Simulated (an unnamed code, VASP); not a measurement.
## WBr2F2 in VASP and in the unnamed code

File INCAR:

```
SYSTEM = WBr2F2
ALGO = Normal ; EDIFF = 1E-6
ENCUT = 520 ; GGA = PE
ISIF = 2 ; ISMEAR = 0
ISPIN = 2 ; LASPH = .True.
LCHARG = .True. ; LELF = .True.
LMAXMIX = 4 ; LORBIT = 11
LREAL = .False. ; LVHAR = .True.
LWAVE = .False. ; MAGMOM = 1.91 1.23 -0.02 0.4 0.4
NBANDS = 33 ; NELM = 150
PREC = Accurate ; SIGMA = 0.1
```

The input KPOINTS:

```
k-points
0
Gamma
  6 6 2
  0 0 0
```

The input POSCAR:

```
WBr2F2
1.0
    4.2071227000      0.0000000000      0.0000000000
   -2.1035613500      3.6434751300      0.0000000000
    0.0000000000      0.0000000000      8.2269211700
W Br F
1 2 2
Direct
    0.6666666700      0.3333333300      0.0000000000
    0.6666666700      0.3333333300      0.5000000000
    0.3333333300      0.6666666700      0.0000000000
    0.0000000000      0.0000000000      0.7055339800
    0.0000000000      0.0000000000      0.2944660200
```

Input for the unnamed code:

```yaml
crystal:
  lattice:
    - [4.2071227, 0.0, 0.0]
    - [-2.10356135, 3.64347513, 0.0]
    - [0.0, 0.0, 8.22692117]
  atoms:
    - { symbol: W, position: [0.66666667, 0.33333333, 0.0] }
    - { symbol: Br, position: [0.66666667, 0.33333333, 0.5] }
    - { symbol: Br, position: [0.33333333, 0.66666667, 0.0] }
    - { symbol: F, position: [0.0, 0.0, 0.70553398] }
    - { symbol: F, position: [0.0, 0.0, 0.29446602] }
basis:
  ecutwfc: 420
kpoints:
  mp_grid: { grid: [6, 6, 2] }
hamiltonian:
  xc: pbe
scf:
  occupations: { method: gaussian, width: 0.1 }
  lower_state_search: "off"
output:
  forces: true
  stress: true
  eigenvalues: true
  populations: true
magnetization:
  spin_polarized: true
```

Change from the starting cell: species swapped into the Sr2ZnAs2 type (P-6m2, No. 187).

Alike in both runs: task single point; functional PBE; k mesh 6 × 6 × 2; occupations gaussian, width 0.1 eV; collinear spin.

|  | VASP | unnamed code |
| --- | --- | --- |
| version | VASP 6.6.1 | unnamed code |
| potentials or method | VASP PAW PBE potentials, release 64 (W_sv, Br, F) | scalar-relativistic, plane waves, PAW |
| plane-wave cutoff (eV) | 520 | 420 |
| valence electrons in the cell | 42 | 42 |

The unnamed code gave:

| Item | Value |
| --- | --- |
| gap on the k mesh at the Fermi level (eV) | none |
| pressure (GPa) | -2.1 |
| traceless stress, the component that is largest in VASP (GPa) | -5.31 |
| rms of the force components (eV/Å) | 0.269 |
| net moment per atom (μB) | 0.97 |
| size of the moment on the site where the two differ most (μB) | 1.73 |

Task: Which values does VASP return?

Result: gap on the k mesh at the Fermi level (eV): none; pressure (GPa): -5.1; traceless stress, the component that is largest in VASP (GPa): -4.47; rms of the force components (eV/Å): 0.377; net moment per atom (μB): 0.08; size of the moment on the site where the two differ most (μB): 0.12.

The net moments are unlike, so the other rows may belong to different states. Site moments also hang on the region over which each program counts them. Atom by atom the forces differ by 0.108 eV/Å (rms over components). A gap of «none» marks a metal or a gap that the smearing closes. The unnamed code's warnings: no starting moments.

The k mesh is coarse, so the values compare programs but aren't converged. Neither program's run includes spin-orbit coupling.

Time and hardware:

|  | VASP | unnamed code |
| --- | --- | --- |
| wall time | not given | 24 s |
| run on | 1 core | 1 thread |
| processor | Intel Xeon Platinum 8375C (Ice Lake) | AMD EPYC 7R43 (Zen 3) |
| launch command | `mpirun -np 1 vasp_std > vasp.out` | `dft run input.yaml --threads 1 --pin off --max-ram 2560MiB --backend cpu --events-out ev --progress --plain --runs-dir out` |

Each run was timed once on a host shared with other jobs, which can slow it. A run may also have computed things that aren't shown. The unnamed code was a development build.
